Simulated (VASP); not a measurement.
TiTe2: single point with PBEsol

The system is TiTe2, a slab with vacuum.

```
Ti Te
1.0
     3.66167    0.00000    0.00000
    -1.83084    3.17110    0.00000
     0.00000    0.00000   31.57399
Ti Te
1 2
Direct
  0.33333 0.66667 0.28504
  0.66667 0.33333 0.34160
  0.66667 0.33333 0.22849
```

```
Program                : VASP 6.6.1
Task                   : single point
Functional             : PBEsol
Potentials or basis    : VASP PAW PBE potentials, release 64 (Ti_sv, Te)
Cutoff                 : 520 eV
k mesh                 : 12 × 12 × 1
Occupations            : fermi-dirac, width 0.02 eV
Spin                   : no spin polarisation
Dipole correction      : yes
Further INCAR settings : ALGO = Normal; EDIFF = 1e-06; NBANDS = 19
```

```
Largest force          : 0.028 eV/Å
Band gap on the k mesh : zero (bands 12 and 13 overlap by 0.03 eV)
```

Forces on the atoms (eV/Å):
```
Ti   0.000  0.000  0.000
Te   0.000  0.000  0.028
Te   0.000  0.000 -0.028
```

Levels at points of the mesh, in eV from the Fermi level:
| k point | band 8 | band 9 | band 10 | band 11 | band 12 | band 13 | band 14 | band 15 | band 16 | band 17 |
| --- | --- | --- | --- | --- | --- | --- | --- | --- | --- | --- |
| (0.00, 0.00, 0.00) | -1.20 | -0.72 | -0.72 | 0.05 | 0.05 | 0.73 | 2.99 | 2.99 | 3.14 | 3.14 |
| (0.50, 0.00, 0.00) | -3.84 | -2.66 | -1.28 | -0.79 | -0.28 | 0.03 | 1.74 | 2.02 | 3.22 | 3.46 |

Run time: 4.8 min on 1 thread of Intel(R) Xeon(R) Platinum 8375C CPU @ 2.90GHz (Ice Lake), with other jobs on the host, peak memory 0.52 GiB.

Caveat: the PAW data sets were made with another functional, which shifts forces and pressure a little; spin-orbit coupling is left out, which moves the levels of the heavy elements.
